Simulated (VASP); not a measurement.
# AlFe3 (Fm-3m) in VASP: single point with PBEsol+D4

Aim: the single point of AlFe3 with PBEsol+D4.

Everything below comes from runs of VASP 6.6.1. Logs are shortened: lines on timing, memory, paths and dates and some standing lists are left out, and cuts for length are marked.

### Step 1. The cell of the first run

The structure is cubic, space group Fm-3m (No. 225). Conventional cell: a = 5.774 Å, b = 5.774 Å, c = 5.774 Å, α = 90.00°, β = 90.00°, γ = 90.00°. Within 3.3 Å of Al (site symmetry m-3m) lie 14 Fe at 2.50 to 2.89 Å. Fe (site symmetry m-3m) has 8 Fe at 2.50 Å and 6 Al at 2.89 Å within 3.3 Å. Within 3.3 Å of Fe (site symmetry -43m) lie 4 Al at 2.50 Å and 10 Fe at 2.50 to 2.89 Å.

### Step 2. Single point, PBEsol+D4, collinear spin, ferromagnetic start

The input, INCAR:

```
SYSTEM = AlFe3
  PREC = Accurate
  ENCUT = 600
  EDIFF = 1E-6
  ISMEAR = -1
  SIGMA = 0.15
  LREAL = .FALSE.
  LASPH = .TRUE.
  NELM = 200
  ALGO = Normal
  ISIF = 2
  LWAVE = .FALSE.
  LCHARG = .FALSE.
  ISPIN = 2
  MAGMOM = 0.35 3.97 4.02 4.02
  LORBIT = 11
  NUPDOWN = 12.6
  LMAXMIX = 4
  GGA = PS
  IVDW = 13
  NBANDS = 26
  GGA_COMPAT = .FALSE.
```

The input, KPOINTS:

```
Automatic mesh
0
G
  5 5 5
  0 0 0
```

The input, POSCAR:

```
AlFe3
1.0
    0.0000000000      2.8871400000      2.8871400000
    2.8871400000      0.0000000000      2.8871400000
    2.8871400000      2.8871400000      0.0000000000
Al Fe
1 3
Direct
    0.0000000000      0.0000000000      0.0000000000
    0.5000000000      0.5000000000      0.5000000000
    0.2500000000      0.2500000000      0.2500000000
    0.7500000000      0.7500000000      0.7500000000
```

Potentials or basis: VASP PAW PBE potentials, release 64 (Al, Fe).

On the command line:

```
$ cat potpaw_PBE.64/Al/POTCAR potpaw_PBE.64/Fe/POTCAR > POTCAR
$ mpirun -np 1 vasp_std > vasp.out
```

OUTCAR:

```text
SYSTEM = AlFe3
   PREC = Accurate
   ENCUT = 600
   EDIFF = 1E-6
   ISMEAR = -1
   LREAL = .FALSE.
   LASPH = .TRUE.
   NELM = 200
   ISIF = 2
   ISPIN = 2
   LORBIT = 11
   NUPDOWN = 12.6
   GGA = PS
   IVDW = 13

 ion  position               nearest neighbor table
   1  0.000  0.000  0.000-   4 2.50   4 2.50   4 2.50   3 2.50   3 2.50   3 2.50   4 2.50   3 2.50
                             2 2.89   2 2.89   2 2.89   2 2.89   2 2.89   2 2.89
   2  0.500  0.500  0.500-   3 2.50   3 2.50   3 2.50   4 2.50   4 2.50   4 2.50   4 2.50   3 2.50
                             1 2.89   1 2.89   1 2.89   1 2.89   1 2.89   1 2.89
   3  0.250  0.250  0.250-   1 2.50   1 2.50   1 2.50   2 2.50   2 2.50   2 2.50   2 2.50   1 2.50
                             4 2.89   4 2.89   4 2.89   4 2.89   4 2.89   4 2.89
   4  0.750  0.750  0.750-   2 2.50   2 2.50   2 2.50   1 2.50   1 2.50   1 2.50   2 2.50   1 2.50
                             3 2.89   3 2.89   3 2.89   3 2.89   3 2.89   3 2.89

  LATTYP: Found a face centered cubic cell.
 ALAT       =     5.7742800000

  Lattice vectors:

 A1 = (   0.0000000000,   2.8871400000,   2.8871400000)
 A2 = (   2.8871400000,   0.0000000000,   2.8871400000)
 A3 = (   2.8871400000,   2.8871400000,   0.0000000000)

Analysis of symmetry for initial positions (statically):
=====================================================================
 Subroutine PRICEL returns:
 Original cell was already a primitive cell.

 Routine SETGRP: Setting up the symmetry group for a
 face centered cubic supercell.

 Subroutine GETGRP returns: Found 48 space group operations
 (whereof 48 operations were pure point group operations)
 out of a pool of 48 trial point group operations.

The static configuration has the point symmetry O_h .

Analysis of symmetry for dynamics (positions and initial velocities):
=====================================================================
 Subroutine PRICEL returns:
 Original cell was already a primitive cell.

 Routine SETGRP: Setting up the symmetry group for a
 face centered cubic supercell.

 Subroutine GETGRP returns: Found 48 space group operations
 (whereof 48 operations were pure point group operations)
 out of a pool of 48 trial point group operations.

The dynamic configuration has the point symmetry O_h .

Analysis of structural, dynamic, and magnetic symmetry:
=====================================================================
 Subroutine PRICEL returns:
 Original cell was already a primitive cell.

 Routine SETGRP: Setting up the symmetry group for a
 face centered cubic supercell.

 Subroutine GETGRP returns: Found 48 space group operations
 (whereof 48 operations were pure point group operations)
 out of a pool of 48 trial point group operations.

The overall configuration has the point symmetry O_h .

 Subroutine INISYM returns: Found 48 space group operations
 (whereof 48 operations are pure point group operations),
 and found     1 'primitive' translations

----------------------------------------------------------------------------------------

                                     Primitive cell

  volume of cell :      48.1320

  direct lattice vectors                    reciprocal lattice vectors
     0.000000000  2.887140000  2.887140000    -0.173181765  0.173181765  0.173181765
     2.887140000  0.000000000  2.887140000     0.173181765 -0.173181765  0.173181765
     2.887140000  2.887140000  0.000000000     0.173181765  0.173181765 -0.173181765

  length of vectors
     4.083032544  4.083032544  4.083032544     0.299959615  0.299959615  0.299959615

  position of ions in fractional coordinates (direct lattice)
     0.000000000  0.000000000  0.000000000
     0.500000000  0.500000000  0.500000000
     0.250000000  0.250000000  0.250000000
     0.750000000  0.750000000  0.750000000

  ion indices of the primitive-cell ions
   primitive index   ion index
                 1           1
                 2           2
                 3           3
                 4           4

----------------------------------------------------------------------------------------

 KPOINTS: Automatic mesh

Automatic generation of k-mesh.
 Grid dimensions read from file:
 generate k-points for:    5    5    5

 Generating k-lattice:

[... 21 lines left out ...]
  0.200000  0.200000  0.000000      6.000000
  0.400000  0.200000  0.000000     24.000000
 -0.400000  0.200000  0.000000     24.000000
 -0.200000  0.200000  0.000000     12.000000
  0.400000  0.400000  0.000000      6.000000
 -0.400000  0.400000  0.000000     12.000000
 -0.400000  0.400000  0.200000     24.000000
   k-points           NKPTS =     10   k-points in BZ     NKDIM =     10   number of bands    NBANDS=     26
   number of dos      NEDOS =    301   number of ions     NIONS =      4
   total plane-waves  NPLWV =  46656
   dimension x,y,z NGX =    36 NGY =   36 NGZ =   36
   dimension x,y,z NGXF=    72 NGYF=   72 NGZF=   72
   ions per type =               1   3
   NGX,Y,Z   is equivalent  to a cutoff of  14.66, 14.66, 14.66 a.u.
   NGXF,Y,Z  is equivalent  to a cutoff of  29.32, 29.32, 29.32 a.u.
 SYSTEM =  AlFe3
   PREC   = accura    normal or accurate (medium, high low for compatibility)
   ISTART =      0    job   : 0-new  1-cont  2-samecut
   ICHARG =      2    charge: 1-file 2-atom 10-const
   ISPIN  =      2    spin polarized calculation?
   LNONCOLLINEAR =      F non collinear calculations
   LSORBIT =      F    spin-orbit coupling
   LASPH  =      T    aspherical Exc in radial PAW
   ENCUT  =  600.0 eV  44.10 Ry    6.64 a.u.   8.15  8.15  8.15*2*pi/ulx,y,z
   NELM   =    200;   NELMIN=  2; NELMDL= -5     # of ELM steps
   EDIFF  = 0.1E-05   stopping-criterion for ELM
   LREAL  =      F    real-space projection
   EDIFFG = 0.1E-04   stopping-criterion for IOM
   NSW    =      0    number of steps for IOM
   IBRION =     -1    ionic relax: 0-MD 1-quasi-New 2-CG
   NFREE  =      0    steps in history (QN), initial steepest desc. (CG)
   ISIF   =      2    stress and relaxation
   ISYM   =      2    0-nonsym 1-usesym 2-fastsym
   POTIM  = 0.5000    time-step for ionic-motion
   TEBEG  =    0.0;   TEEND  =   0.0 temperature during run
   PSTRESS=    0.0 pullay stress
   NELECT =      27.0000    total number of electrons
   NUPDOWN=      12.6000    fix difference up-down
   EMIN   =  10.00;   EMAX   =-10.00  energy-range for DOS
   EFERMI =   0.00;   METHOD = LEGACY
   ISMEAR =    -1;   SIGMA  =   0.15  broadening in eV -4-tet -1-fermi 0-gaus
   EFERMI_NEDOS =   21; number of points for ismear=-14 and -15
   IALGO  =     38    algorithm
   IMIX   =      4    mixing-type and parameters
     AMIX     =   0.40;   BMIX     =  1.00
     AMIX_MAG =   1.60;   BMIX_MAG =  1.00
  volume/ion in A,a.u.               =      12.03        81.20
  Fermi-wavevector in a.u.,A,eV,Ry     =   1.350159  2.551431 24.802459  1.822929
  Thomas-Fermi vector in A             =   2.477686
   LORBIT       =     11    0 simple, 1 ext, 2 COOP (PROOUT), +10 PAW based schemes
   GGA     = PS    functional components
   LHFCALC =     F    Hartree Fock is set to
   AEXX    =    0.0000 exact exchange contribution
   IVDW    =    13    specifies the selected vdW correction
   LEPSILON=     F    determine dielectric tensor
   LRPA    =     F    only Hartree local field effects (RPA)
 spin polarized calculation
  energy-cutoff  :      600.00
  volume of cell :       48.13
 maximum number of plane-waves:      1639
 NGX is ok and might be reduce to    36

 number of electron      26.9999994 magnetization      12.6000060

 Free energy of the ion-electron system (eV)
  ---------------------------------------------------
  ext. energy  EPLUGINS =         0.00000000
  ---------------------------------------------------
  free energy    TOTEN  =       -23.27602138 eV

  energy without entropy =      -22.94969510  energy(sigma->0) =      -23.11285824

 E-fermi :   5.8509     XC(G=0): -12.5525

 val. band max:       11.3353103688   @ k =  -0.2000   0.2000   0.0000
 cond. band min:       5.8618921540   @ k =   0.0000   0.0000   0.0000
 fundamental gap:     -5.4734182147
 Fermi energy:        11.3434415069

 spin component 1

 k-point     1 :       0.0000    0.0000    0.0000
  band No.  band energies     occupation
      1      -3.3599      1.00000
      2       1.5967      1.00000
      3       1.5967      1.00000
      4       1.9213      1.00000
      5       1.9213      1.00000
      6       1.9213      1.00000
[... 269 lines left out ...]
     24      17.3876      0.00000
     25      18.6458      0.00000
 Fermi energy:         5.8509178300

 spin component 2

 k-point     1 :       0.0000    0.0000    0.0000
  band No.  band energies     occupation
      1      -2.0836      1.00000
      2       4.4931      0.99988
      3       4.4931      0.99988
      4       4.6203      0.99973
      5       4.6203      0.99973
      6       4.6203      0.99973
[... 269 lines left out ...]
     24      18.9120      0.00000
     25      20.1761      0.00000
 [bands above 25 left out]

------------------------ aborting loop because EDIFF is reached ----------------------------------------

  DFT-D4 for vdW energy calculation

  Edisp (eV):   -0.84103

  FORCE on cell =-STRESS in cart. coord.  units (eV):
  Direction    XX          YY          ZZ          XY          YZ          ZX
  --------------------------------------------------------------------------------------
  -------------------------------------------------------------------------------------
  Total      13.61132    13.61132    13.61132    -0.00000     0.00000     0.00000
  in kB     453.08266   453.08266   453.08266    -0.00000     0.00000     0.00000
  external pressure =      453.08 kB  Pullay stress =        0.00 kB

 VOLUME and BASIS-vectors are now :
 -----------------------------------------------------------------------------
  energy-cutoff  :      600.00
  volume of cell :       48.13
      direct lattice vectors                 reciprocal lattice vectors
     0.000000000  2.887140000  2.887140000    -0.173181765  0.173181765  0.173181765
     2.887140000  0.000000000  2.887140000     0.173181765 -0.173181765  0.173181765
     2.887140000  2.887140000  0.000000000     0.173181765  0.173181765 -0.173181765

 POSITION                                       TOTAL-FORCE (eV/Angst)
 -----------------------------------------------------------------------------------
      0.00000      0.00000      0.00000        -0.000000      0.000000      0.000000
      2.88714      2.88714      2.88714        -0.000000      0.000000      0.000000
      1.44357      1.44357      1.44357         0.000000     -0.000000      0.000000
      4.33071      4.33071      4.33071        -0.000000      0.000000     -0.000000
 -----------------------------------------------------------------------------------
    total drift:                                0.000000      0.000000      0.000000

  FREE ENERGIE OF THE ION-ELECTRON SYSTEM (eV)
  ---------------------------------------------------
  free  energy   TOTEN  =       -24.1170494608 eV

  energy  without entropy=      -23.7907231827  energy(sigma->0) =      -23.95388632

 total charge

# of ion       s       p       d       tot
------------------------------------------
    1        0.446   0.463   0.000   0.909
    2        0.537   0.595   6.028   7.160
    3        0.541   0.626   5.989   7.156
    4        0.541   0.626   5.989   7.156
--------------------------------------------------
tot          2.065   2.311  18.006  22.381

 magnetization (x)

# of ion       s       p       d       tot
------------------------------------------
    1        0.070   0.114   0.000   0.184
    2        0.054   0.228   3.455   3.737
    3        0.101   0.237   3.460   3.798
    4        0.101   0.237   3.460   3.798
--------------------------------------------------
tot          0.326   0.817  10.375  11.518
```

It took 46 s on 1 thread of Intel Xeon (Emerald Rapids), shared host; peak memory 0.24 GiB.

Results:

```
Free energy                                           : -24.1170 eV
Pressure                                              : 45.3 GPa
Net moment                                            : 12.60 μB per cell
Site moments                                          : Al +0.18; Fe +3.74, +3.80 (each value once) μB
Valence electrons inside the program's atomic spheres : Al 0.91; Fe 7.16
Dispersion energy per atom                            : -0.210 eV
```

Caveat: the k points lie up to 0.38 Å⁻¹ apart; the PAW data sets were made with another functional, which shifts forces and pressure a little; the total moment is fixed, so each spin has its own Fermi level and the state may be an excited one.
